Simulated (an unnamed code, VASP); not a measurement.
## SnO2 in VASP and in the unnamed code

```
Sn O
1.0
    -2.00007    2.00007    5.12368
     2.00007   -2.00007    5.12368
     2.00007    2.00007   -5.12368
Sn O
2 4
Direct
  0.73269 0.24423 0.48846
  0.00000 0.00000 0.00000
  0.79652 0.79652 0.00000
  0.95348 0.45348 0.50000
  0.20348 0.20348 0.00000
  0.54652 0.04652 0.50000
```

Alike in both runs: task single point; functional LDA; k mesh 10 × 10 × 10; occupations gaussian, width 0.05 eV; no spin polarisation.

|  | VASP | unnamed code |
| --- | --- | --- |
| version | VASP 6.6.1 | unnamed code |
| potentials or method | VASP PAW LDA potentials, release 64 (Sn_d, O) | scalar-relativistic, plane waves, PAW |
| plane-wave cutoff (eV) | 520 | 420 |
| valence electrons in the cell | 52 | 52 |

```csv
,VASP,unnamed code,unnamed code less VASP
gap on the k mesh at the Fermi level (eV),1.51,1.48,-0.029
least direct gap on the mesh (eV),1.78,1.75,-0.030
pressure (GPa),-2.7,-3.5,-0.82
"traceless stress, the component that is largest in VASP (GPa)",2.88,2.97,+0.096
rms of the force components (eV/Å),0.493,0.483,-0.0103
```

LDA's correlation is that of Perdew and Zunger in VASP and of Perdew and Wang (1992) in the unnamed code. Atom by atom the forces differ by 0.021 eV/Å (rms over components).

Time and hardware:

- unnamed code: 33 s of wall time on 2 threads of an Arm Neoverse V2, started by `dft run input.yaml --threads 2 --pin off --max-ram 5120MiB --backend cpu --events-out ev --progress --plain --runs-dir out`.

Each run was timed once on a host shared with other jobs, which can slow it. A time includes anything else that the run computed. The unnamed code was a development build.
